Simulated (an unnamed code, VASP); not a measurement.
**As: VASP beside the unnamed code**

```
As
1.0
     0.00000    2.86889    2.74247
     2.74277    0.00000    2.74247
     2.74277    2.86889    0.00000
As
2
Direct
  0.21581 0.78419 0.21581
  0.78419 0.21581 0.78419
```

Alike in both runs: functional PBE; k mesh 6 × 6 × 6; occupations gaussian, width 0.1 eV; no spin polarisation.

The unnamed code relaxed the structure, and its values are those at the end. VASP's run is a single point on that final structure, the one shown.

|  | VASP | unnamed code |
| --- | --- | --- |
| version | VASP 6.6.1 | unnamed code |
| potentials or method | VASP PAW PBE potentials, release 64 (As_d) | scalar-relativistic, plane waves, PAW |
| plane-wave cutoff (eV) | 510 | 420 |
| valence electrons in the cell | 30 | 30 |

The unnamed code gave:

* gap on the k mesh at the Fermi level (eV): none
* pressure (GPa): 0.1
* rms of the force components (eV/Å): 0.017

Problem. What did VASP give for the same quantities?

Solution. gap on the k mesh at the Fermi level (eV): none; pressure (GPa): 0.4; rms of the force components (eV/Å): 0.019.

A gap of «none» marks a metal or a gap that the smearing closes. The functional is the same, so the differences come from potentials, cutoffs and numerics.
